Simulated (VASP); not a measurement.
Input of a VASP 6.6.1 run:

File INCAR:

```
SYSTEM = Cr
PREC = Accurate ; ENCUT = 500
EDIFF = 1E-6 ; ISMEAR = -1
SIGMA = 0.1 ; LREAL = .FALSE.
LASPH = .TRUE. ; NELM = 120
ALGO = Normal ; ISIF = 2
LWAVE = .FALSE. ; LCHARG = .FALSE.
GGA = PE ; NBANDS = 12
GGA_COMPAT = .FALSE.
```

File KPOINTS:

```
Automatic mesh
0
G
  4 4 4
  0 0 0
```

The input POSCAR:

```
Cr
1.0
    1.4242148680      1.4242148680      1.4242148680
   -1.4242148680      1.4242148680      1.4242148680
   -1.4242148680     -1.4242148680      1.4242148680
Cr
1
Direct
    0.0000000000      0.0000000000      0.0000000000
```

Potentials or basis: VASP PAW PBE potentials, release 64 (Cr_pv).

Run with:

```bash
$ cat potpaw_PBE.64/Cr_pv/POTCAR > POTCAR
$ mpirun -np 1 vasp_std > vasp.out
```

Task: What does it give for the pressure?

Result: -1.6 GPa.

Task: Estimate the band gap on the k mesh.

Result: Zero (band 6 reaches 13.55 eV, above the bottom of band 7 at 10.17 eV).

Caveat: the k points lie up to 0.78 Å⁻¹ apart; the run has no spin polarisation. Spin polarisation is off, so any magnetic state and its effect on volume and gap are missing.

Time and hardware: the PBE single point behind this took 1.5 s on one MPI rank of Intel Xeon 6975P-C (Granite Rapids). The host was shared with other jobs, which can slow a run.
